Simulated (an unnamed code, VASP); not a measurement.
# One calculation of InS3, two programs

Contents of INCAR:

```
SYSTEM = InS3
PREC     = Accurate       ! precision mode
ENCUT    = 500            ! plane-wave cutoff, eV
EDIFF    = 1E-7           ! SCF threshold, eV
ISMEAR   = 0              ! smearing method
SIGMA    = 0.1            ! smearing width, eV
LREAL    = .False.        ! projectors in reciprocal space
LASPH    = .True.         ! aspherical terms in the spheres
NELM     = 120            ! most SCF steps
ALGO     = Normal         ! electronic algorithm
ISIF     = 3              ! what is computed and relaxed
LWAVE    = .False.        ! write WAVECAR
LCHARG   = .False.        ! write CHGCAR
GGA      = PE             ! functional
IBRION   = 2              ! ionic algorithm
NSW      = 100            ! ionic steps
EDIFFG   = -0.01          ! ionic threshold
GGA_COMPAT= .False.      
NELMIN   = 4
```

File KPOINTS:

```
regular mesh
0
Gamma
  6 6 6
  0 0 0
```

File POSCAR:

```
InS3
1.0
    5.7735831325      0.0000000000      0.0000000000
   -2.8867915663      5.0000696636      0.0000000000
    0.0000000000      0.0000000000      5.8572847195
In S
2 6
Direct
    0.3333333333      0.6666666667      0.2500000000
    0.6666666667      0.3333333333      0.7500000000
    0.8874976309      0.2426834753      0.2500000000
    0.6448141557      0.8874976309      0.7500000000
    0.7573165247      0.6448141557      0.2500000000
    0.1125023691      0.7573165247      0.7500000000
    0.3551858443      0.1125023691      0.2500000000
    0.2426834753      0.3551858443      0.7500000000
```

Input for the unnamed code:

```yaml
crystal:
  lattice:
    - [5.7735831325, 0.0, 0.0]
    - [-2.8867915663, 5.0000696636, 0.0]
    - [0.0, 0.0, 5.8572847195]
  atoms:
    - { symbol: In, position: [0.3333333333, 0.6666666667, 0.25] }
    - { symbol: In, position: [0.6666666667, 0.3333333333, 0.75] }
    - { symbol: S, position: [0.8874976309, 0.2426834753, 0.25] }
    - { symbol: S, position: [0.6448141557, 0.8874976309, 0.75] }
    - { symbol: S, position: [0.7573165247, 0.6448141557, 0.25] }
    - { symbol: S, position: [0.1125023691, 0.7573165247, 0.75] }
    - { symbol: S, position: [0.3551858443, 0.1125023691, 0.25] }
    - { symbol: S, position: [0.2426834753, 0.3551858443, 0.75] }
basis:
  ecutwfc: 420
kpoints:
  mp_grid: { grid: [6, 6, 6] }
hamiltonian:
  xc: pbe
scf:
  occupations: { method: gaussian, width: 0.1 }
output:
  forces: true
  stress: true
  eigenvalues: true
relax:
  adjacent_minimum: "off"
  f_tol: 0.01
  max_steps: 80
  cell: { stress_tol: 0.05 }
```

Alike in both runs: task relaxation of cell and atoms; functional PBE; k mesh 6 × 6 × 6; occupations gaussian, width 0.1 eV; no spin polarisation.

|  | VASP | unnamed code |
| --- | --- | --- |
| version | VASP 6.6.1 | unnamed code |
| potentials or method | VASP PAW PBE potentials, release 64 (In_d, S) | scalar-relativistic, plane waves, PAW |
| plane-wave cutoff (eV) | 500 | 420 |
| valence electrons in the cell | 62 | 62 |

VASP gave:

| Quantity | Value |
| --- | --- |
| gap on the k mesh at the Fermi level, each at its own relaxed structure (eV) | none |
| relaxed volume (Å³/atom) | 21.26 |
| relaxed length of the cell vector where the two differ most in proportion (Å) | 6.164 |

Estimate the unnamed code's values.

gap on the k mesh at the Fermi level, each at its own relaxed structure (eV): none; relaxed volume (Å³/atom): 21.31; relaxed length of the cell vector where the two differ most in proportion (Å): 6.172.

A gap of «none» marks a metal or a gap that the smearing closes.

How long it took:

|  | unnamed code | VASP |
| --- | --- | --- |
| wall time | 49 s | not given |
| run on | 1 thread | 1 core |
| processor | Intel Xeon Platinum 8581C (Emerald Rapids) | virtual AMD Turin |
| launch command | `dft run input.yaml --threads 1 --pin off --max-ram 2560MiB --backend cpu --events-out ev --progress --plain --runs-dir out` | `mpirun -np 1 vasp_std > vasp.out` |

Each run was timed once on a host shared with other jobs, which can slow it. The unnamed code's time covers its whole relaxation, of 6 steps. The unnamed code was a development build. These times show the scale of the cost.
